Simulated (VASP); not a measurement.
# CoPtO2: single point with PBEsol

Crystal: CoPtO2.

```
Co Pt O
1.0
     1.40509    0.81123    5.89887
    -1.40509    0.81123    5.89887
     0.00000   -1.62246    5.89887
Co Pt O
1 1 2
Direct
  0.50000 0.50000 0.50000
  0.00000 0.00000 0.00000
  0.88776 0.88776 0.88776
  0.11224 0.11224 0.11224
```

```json
{
  "Program": "VASP 6.6.1",
  "Task": "single point",
  "Functional": "PBEsol",
  "Potentials or basis": "VASP PAW PBE potentials, release 64 (Co, Pt, O)",
  "Cutoff": "520 eV",
  "k mesh": "18 × 18 × 18",
  "Occupations": "gaussian, width 0.1 eV",
  "Spin": "no spin polarisation",
  "Dipole correction": "no",
  "Further INCAR settings": "ALGO = Normal; EDIFF = 1e-06; NBANDS = 24"
}
```

- Pressure: 0.2 GPa
- Largest force: 0.007 eV/Å
- Band gap on the k mesh: zero (an odd number of electrons rules out a gap without spin polarisation)

Forces on the atoms (eV/Å):
```
Co   0.000  0.000  0.000
Pt   0.000  0.000  0.000
O    0.000  0.000 -0.007
O    0.000  0.000  0.007
```

Stress tensor (GPa, compression positive):
```
-0.09  0.00  0.00
 0.00 -0.09  0.00
 0.00  0.00  0.66
```

Levels at points of the mesh, in eV from the Fermi level:
| k point | band 13 | band 14 | band 15 | band 16 | band 17 | band 18 | band 19 | band 20 |
| --- | --- | --- | --- | --- | --- | --- | --- | --- |
| (0.00, 0.00, 0.00) | -1.94 | -1.64 | -1.64 | -1.50 | 1.90 | 1.90 | 2.87 | 5.42 |
| (0.50, 0.00, 0.00) | -1.21 | -0.96 | 0.08 | 1.04 | 1.31 | 1.36 | 2.43 | 7.19 |
| (0.50, 0.50, 0.00) | -1.20 | -1.00 | 0.08 | 0.17 | 1.77 | 2.28 | 2.43 | 7.90 |
| (0.50, 0.50, 0.50) | -1.87 | -0.83 | -0.71 | -0.71 | 1.43 | 1.43 | 4.08 | 4.46 |

Run time: 14 min on 1 thread of Intel(R) Xeon(R) 6975P-C (Granite Rapids), on a shared host, peak memory 0.79 GiB.

Caveat: the PAW data sets were made with another functional, which shifts forces and pressure a little; spin-orbit coupling is left out, which moves the levels of the heavy elements; an odd number of electrons without spin polarisation forces a metal; a magnetic or distorted state may lie lower; the run has no spin polarisation; semilocal functionals often make such compounds metallic where correlation or magnetic order opens a gap, which also shifts bond lengths. Spin polarisation is off, so any magnetic state and its effect on volume and gap are missing.
